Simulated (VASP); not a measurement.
**MoS2: single point with PBEsol+D4**

MoS2, a slab with vacuum:

```
S Mo
1.0
     0.00000    5.41296    0.00000
    -4.68776   -2.70648    0.00000
     0.00000    0.00000   32.35973
S Mo
6 3
Direct
  0.83333 0.16667 0.53259
  0.50000 0.50000 0.53273
  0.16667 0.83333 0.53767
  0.83333 0.16667 0.63199
  0.50000 0.50000 0.63213
  0.16667 0.83333 0.63203
  0.16741 0.49910 0.58408
  0.83168 0.83259 0.58408
  0.50090 0.16832 0.58408
```

| Quantity | Value |
| --- | --- |
| Program | VASP 6.6.1 |
| Task | single point |
| Functional | PBEsol |
| Dispersion | D4 |
| Potentials or basis | VASP PAW PBE potentials, release 64 (S, Mo_sv) |
| Cutoff | 400 eV |
| k mesh | 9 × 9 × 1 |
| Occupations | gaussian, width 0.04 eV |
| Spin | no spin polarisation |
| Dipole correction | yes |
| Further INCAR settings | ALGO = Normal; EDIFF = 1e-06; NBANDS = 49; NELMDL = -8 |

The largest force is 1.449 eV/Å and the band gap on the k mesh is 1.88 eV. The dispersion energy per atom is -0.171 eV. The ionisation potential of the upper face is 5.92 eV.

Forces on the atoms (eV/Å):
```
S    0.000  0.000  1.449
S    0.000  0.000  1.358
S    0.000  0.000 -0.632
S    0.000  0.000  0.053
S    0.000  0.000  0.064
S    0.000  0.000  0.162
Mo   0.363  0.128 -0.818
Mo  -0.071 -0.378 -0.818
Mo  -0.292  0.251 -0.818
```

Levels at points of the mesh, in eV from the valence-band top:
```csv
k point,band 37,band 38,band 39,band 40,band 41,band 42
"(0.00, 0.00, 0.00)",-0.19,0.00,0.00,1.89,1.89,2.78
```

Run time: 27 min on 1 thread of Intel Xeon 8259CL (shared host), peak memory 0.74 GiB.

Caveat: the PAW data sets were made with another functional, which shifts forces and pressure a little.
